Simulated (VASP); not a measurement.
Runs of VASP 6.6.1 on BiTe. The structure is that of space group I4/mmm (No. 139), or close to it. The cells are those of the table. 

```tsv
cell	gap on the mesh (eV)	pressure (GPa)
a = 4.546, b = 4.546, c = 4.638 Å, angles 59.3, 59.3, 61.3°, 2 atoms	none	0.8
a = 5.095, b = 5.095, c = 3.997 Å, angles 66.9, 66.9, 46.2°, 2 atoms	none	15.4
a = 4.520, b = 4.520, c = 4.704 Å, angles 58.6, 58.6, 62.7°, 2 atoms	none	1.4
a = 4.454, b = 4.454, c = 5.281 Å, angles 53.6, 53.6, 72.7°, 2 atoms	none	(a)
a = 4.659, b = 4.659, c = 4.432 Å, angles 61.6, 61.6, 56.8°, 2 atoms	none	(b)
```

Alike in all rows: task single point; level PBE; potentials or basis VASP PAW PBE potentials, release 64 (Bi_d, Te); no spin polarisation; k mesh 14 × 14 × 14; cutoff (eV) 520; smearing gaussian 0.15 eV.

Q: Fill in the values left out.

A: (a) 27.2; (b) 1.5.

Caveats: spin-orbit coupling is left out, which moves the levels of the heavy elements; an odd number of electrons without spin polarisation forces a metal; a magnetic or distorted state may lie lower; the stress differs along the axes, from -1 to 24 GPa (at least some runs); the stress differs along the axes, from -1 to 7 GPa (at least some runs); the stress differs along the axes, from 2 to 78 GPa (at least some runs); the stress differs along the axes, from -3 to 4 GPa (at least some runs).

A k mesh can miss the band edges, and the runs leave out spin-orbit coupling on Bi, Te.

A gap of «none» marks levels without a gap at the run's occupations.

Cost: 5 timed runs behind this (PBE single point; inputs of 2 atoms) took 2.3 to 2.7 min of wall time each (median 2.4 min), on one MPI rank of AMD EPYC 9R45 (Zen 5). Launch command: `mpirun -np 1 vasp_std > vasp.out`. The hosts were shared with other jobs.
